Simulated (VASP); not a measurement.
# BiTeI in VASP: single point with PBE

Aim: the single point of BiTeI with PBE.

All numbers are computed with VASP 6.6.1; they aren't measurements. Logs are shortened: lines on timing, memory, paths and dates and some standing lists are left out, and cuts for length are marked.

## Step 1: The cell of the first run

The cell holds a slab with vacuum, 3 atoms: a = 4.402 Å, b = 4.402 Å, c = 30.795 Å, α = 90.00°, β = 90.00°, γ = 120.00°.

## Step 2: Single point, PBE, non-collinear spin, zero start, spin-orbit coupling

The input, INCAR:

```
ALGO = Normal
DIPOL = 0.5 0.5 0.292
EDIFF = 1E-6
ENCUT = 400
GGA = PE
GGA_COMPAT = False
IDIPOL = 3
ISIF = 2
ISMEAR = 0
LASPH = True
LCHARG = False
LDIPOL = True
LORBIT = 11
LORBMOM = True
LREAL = False
LSORBIT = True
LWAVE = False
MAGMOM = 0 0 0 0 0 0 0 0 0
NBANDS = 41
NELM = 200
NELMDL = -8
PREC = Accurate
SIGMA = 0.01
```

The input, KPOINTS:

```
k-points
0
Gamma
  6 6 1
```

The input, POSCAR:

```
BiTeI
1.0
    4.4018411075      0.0000000000      0.0000000000
   -2.2009205537      3.8121062225      0.0000000000
    0.0000000000      0.0000000000     30.7952756536
Bi Te I
1 1 1
Direct
    0.0000000000      0.0000000000      0.2962930832
    0.3333333333      0.6666666667      0.3512277704
    0.6666666667      0.3333333333      0.2292370071
```

Potentials or basis: VASP PAW PBE potentials, release 64 (Bi_d, Te, I).

Command:

```sh
cat potpaw_PBE.64/Bi_d/POTCAR potpaw_PBE.64/Te/POTCAR potpaw_PBE.64/I/POTCAR > POTCAR
mpirun -np 1 vasp_ncl > vasp.out
```

OUTCAR:

```text
EDIFF = 1E-6
   ENCUT = 400
   GGA = PE
   ISIF = 2
   ISMEAR = 0
   LASPH = True
   LORBIT = 11
   LREAL = False
   LSORBIT = True
   NELM = 200
   NELMDL = -8
   PREC = Accurate

 ion  position               nearest neighbor table
   1  0.000  0.000  0.296-   2 3.05   2 3.05   2 3.05   3 3.27   3 3.27   3 3.27
   2  0.333  0.667  0.351-   1 3.05   1 3.05   1 3.05
   3  0.667  0.333  0.229-   1 3.27   1 3.27   1 3.27

  LATTYP: Found a hexagonal cell.
 ALAT       =     4.4018411075
 C/A-ratio  =     6.9959989244

  Lattice vectors:

 A1 = (   4.4018411075,   0.0000000000,   0.0000000000)
 A2 = (  -2.2009205537,   3.8121062225,   0.0000000000)
 A3 = (   0.0000000000,   0.0000000000,  30.7952756536)

Analysis of symmetry for initial positions (statically):
=====================================================================
 Subroutine PRICEL returns:
 Original cell was already a primitive cell.

 Routine SETGRP: Setting up the symmetry group for a
 hexagonal supercell.

 Subroutine GETGRP returns: Found  6 space group operations
 (whereof  6 operations were pure point group operations)
 out of a pool of 24 trial point group operations.

The static configuration has the point symmetry C_3v.

Analysis of symmetry for dynamics (positions and initial velocities):
=====================================================================
 Subroutine PRICEL returns:
 Original cell was already a primitive cell.

 Routine SETGRP: Setting up the symmetry group for a
 hexagonal supercell.

 Subroutine GETGRP returns: Found  6 space group operations
 (whereof  6 operations were pure point group operations)
 out of a pool of 24 trial point group operations.

The dynamic configuration has the point symmetry C_3v.

Analysis of structural, dynamic, and magnetic symmetry:
=====================================================================
 Subroutine PRICEL returns:
 Original cell was already a primitive cell.

 Routine SETGRP: Setting up the symmetry group for a
 hexagonal supercell.

 Subroutine GETGRP returns: Found  6 space group operations
 (whereof  6 operations were pure point group operations)
 out of a pool of 24 trial point group operations.

The overall configuration has the point symmetry C_3v.

 Subroutine INISYM returns: Found  6 space group operations
 (whereof  6 operations are pure point group operations),
 and found     1 'primitive' translations

----------------------------------------------------------------------------------------

                                     Primitive cell

  volume of cell :     516.7535

  direct lattice vectors                    reciprocal lattice vectors
     4.401841108  0.000000000  0.000000000     0.227177669  0.131161088  0.000000000
    -2.200920554  3.812106223  0.000000000     0.000000000  0.262322176  0.000000000
     0.000000000  0.000000000 30.795275654     0.000000000  0.000000000  0.032472513

  length of vectors
     4.401841108  4.401841107 30.795275654     0.262322176  0.262322176  0.032472513

  position of ions in fractional coordinates (direct lattice)
     0.000000000  0.000000000  0.296293083
     0.333333333  0.666666667  0.351227770
     0.666666667  0.333333333  0.229237007

  ion indices of the primitive-cell ions
   primitive index   ion index
                 1           1
                 2           2
                 3           3

----------------------------------------------------------------------------------------

 KPOINTS: k-points

Automatic generation of k-mesh.
 Grid dimensions read from file:
 generate k-points for:    6    6    1

 Generating k-lattice:

  Cartesian coordinates                     Fractional coordinates (reciprocal lattice)
[... 88 lines left out ...]

 dipolmoment           0.000000      0.000000     -0.041131 electrons x Angstroem

 Free energy of the ion-electron system (eV)
  ---------------------------------------------------
  ext. energy  EPLUGINS =         0.00000000
  ---------------------------------------------------
  free energy    TOTEN  =       -10.55413924 eV

  energy without entropy =      -10.55413924  energy(sigma->0) =      -10.55413924

 E-fermi :  -3.4953     XC(G=0):  -2.2885

 val. band max:       -3.5535301329   @ k =  -0.1667  -0.0000   0.0000
 cond. band min:      -2.7473349451   @ k =   0.0000   0.0000   0.0000
 fundamental gap:      0.8061951878
 Fermi energy:        -3.4953111677

 k-point     1 :       0.0000    0.0000    0.0000
  band No.  band energies     occupation
      1     -27.6774      1.00000
      2     -27.6774      1.00000
      3     -27.6746      1.00000
      4     -27.6746      1.00000
      5     -24.7121      1.00000
      6     -24.7121      1.00000
[... 419 lines left out ...]
     39       3.5238      0.00000
     40       3.5935      0.00000
 [bands above 40 left out]

------------------------ aborting loop because EDIFF is reached ----------------------------------------

 vacuum level on the upper side and lower side of the slab       (xc-potential included)        -0.216         0.219

  FORCE on cell =-STRESS in cart. coord.  units (eV):
  Direction    XX          YY          ZZ          XY          YZ          ZX
  --------------------------------------------------------------------------------------
  -------------------------------------------------------------------------------------
  Total        0.6172054      0.6172054      0.6551614      0.0000000     -0.0000000      0.0000000
  in kB        1.9136252      1.9136252      2.0313064      0.0000000     -0.0000000      0.0000000
  external PRESSURE =       1.9528522 kB  Pullay stress =       0.0000000 kB

 VOLUME and BASIS-vectors are now :
 -----------------------------------------------------------------------------
  energy-cutoff  :      400.00
  volume of cell :      516.75
      direct lattice vectors                 reciprocal lattice vectors
     4.401841108  0.000000000  0.000000000     0.227177669  0.131161088  0.000000000
    -2.200920554  3.812106223  0.000000000     0.000000000  0.262322176  0.000000000
     0.000000000  0.000000000 30.795275654     0.000000000  0.000000000  0.032472513

 POSITION                                       TOTAL-FORCE (eV/Angst)
 -----------------------------------------------------------------------------------
      0.00000      0.00000      9.12443        -0.000000      0.000000     -0.106534
     -0.00000      2.54140     10.81616         0.000000     -0.000000      0.242092
      2.20092      1.27070      7.05942         0.000000     -0.000000     -0.135559
 -----------------------------------------------------------------------------------
    total drift:                                0.000000     -0.000000      0.000979

  FREE ENERGIE OF THE ION-ELECTRON SYSTEM (eV)
  ---------------------------------------------------
  free  energy   TOTEN  =       -10.5541392389 eV

  energy  without entropy=      -10.5541392389  energy(sigma->0) =      -10.55413924

 vacuum level on the upper side and lower side of the slab         1.932         2.375

 orbital moment (x)

 # of ion     p       d       tot
 ----------------------------------------
  1         0.000  -0.000  -0.000
  2        -0.000  -0.000  -0.000
  3         0.000  -0.000   0.000
 ----------------------------------------
            0.000  -0.000   0.000

 orbital moment (y)

 # of ion     p       d       tot
 ----------------------------------------
  1         0.000  -0.000  -0.000
  2         0.000   0.000   0.000
  3        -0.000  -0.000  -0.000
 ----------------------------------------
            0.000  -0.000   0.000

 orbital moment (z)

 # of ion     p       d       tot
 ----------------------------------------
  1         0.000  -0.000  -0.000
  2         0.000   0.000   0.000
  3         0.000  -0.000  -0.000
 ----------------------------------------
            0.000  -0.000  -0.000

 Spin-Orbit-Coupling matrix elements

 Ion:    1  E_soc:     -1.3865136
 l=   1
     0.0000000    -0.1658920    -0.1653567
    -0.1658920     0.0000000    -0.1658920
    -0.1653567    -0.1658920     0.0000000
 l=   2
     0.0000000    -0.0130949     0.0000000    -0.0130949    -0.0523993
    -0.0130949     0.0000000    -0.0391471    -0.0130428    -0.0130949
     0.0000000    -0.0391471     0.0000000    -0.0391471     0.0000000
    -0.0130949    -0.0130428    -0.0391471     0.0000000    -0.0130949
    -0.0523993    -0.0130949     0.0000000    -0.0130949     0.0000000
 l=   3
     0.0000000     0.0000000     0.0000000     0.0000000     0.0000000     0.0000000     0.0000000
     0.0000000     0.0000000     0.0000000     0.0000000     0.0000000     0.0000000     0.0000000
     0.0000000     0.0000000     0.0000000     0.0000000     0.0000000     0.0000000     0.0000000
     0.0000000     0.0000000     0.0000000     0.0000000     0.0000000     0.0000000     0.0000000
[... 29 lines left out ...]
 l=   2
     0.0000000    -0.0000006     0.0000000    -0.0000006     0.0000008
    -0.0000006     0.0000000     0.0000060     0.0000031    -0.0000006
     0.0000000     0.0000060     0.0000000     0.0000060     0.0000000
    -0.0000006     0.0000031     0.0000060     0.0000000    -0.0000006
     0.0000008    -0.0000006     0.0000000    -0.0000006     0.0000000
 l=   3
     0.0000000     0.0000000     0.0000000     0.0000000     0.0000000     0.0000000     0.0000000
     0.0000000     0.0000000     0.0000000     0.0000000     0.0000000     0.0000000     0.0000000
     0.0000000     0.0000000     0.0000000     0.0000000     0.0000000     0.0000000     0.0000000
     0.0000000     0.0000000     0.0000000     0.0000000     0.0000000     0.0000000     0.0000000
     0.0000000     0.0000000     0.0000000     0.0000000     0.0000000     0.0000000     0.0000000
     0.0000000     0.0000000     0.0000000     0.0000000     0.0000000     0.0000000     0.0000000
     0.0000000     0.0000000     0.0000000     0.0000000     0.0000000     0.0000000     0.0000000

 total charge

# of ion       s       p       d       tot
------------------------------------------
    1        1.612   1.090   9.950  12.652
    2        1.393   1.943   0.017   3.354
    3        1.517   2.750   0.012   4.279
--------------------------------------------------
tot          4.522   5.783   9.979  20.285

 magnetization (x)

# of ion       s       p       d       tot
------------------------------------------
    1        0.000   0.000   0.000   0.000
    2       -0.000  -0.000   0.000  -0.000
    3        0.000   0.000   0.000   0.000
--------------------------------------------------
tot          0.000  -0.000   0.000  -0.000

 magnetization (y)

# of ion       s       p       d       tot
------------------------------------------
    1        0.000   0.000   0.000   0.000
    2        0.000   0.000   0.000   0.000
    3        0.000   0.000   0.000   0.000
--------------------------------------------------
tot          0.000   0.000   0.000   0.000

 magnetization (z)

# of ion       s       p       d       tot
------------------------------------------
    1        0.000   0.000   0.000   0.000
    2        0.000  -0.000   0.000   0.000
    3        0.000  -0.000   0.000  -0.000
--------------------------------------------------
tot          0.000  -0.000   0.000   0.000
```

It took 8.8 min on 1 thread of AMD EPYC 7R13 (Zen 3), shared host; peak memory 1.2 GiB.

What came out:

```
Free energy                                           : -10.5541 eV
Largest force                                         : 0.242 eV/Å
Net moment                                            : 0.00 μB per cell
Valence electrons inside the program's atomic spheres : Bi 12.65; Te 3.35; I 4.28
```

Forces in eV/Å, atoms in the order of the input:
```
Bi   0.000  0.000 -0.107
Te   0.000  0.000  0.242
I    0.000  0.000 -0.136
```

Moments on the atoms (μB; x, y, z):
```
Bi  0.00 0.00 0.00
Te  0.00 0.00 0.00
I   0.00 0.00 0.00
```
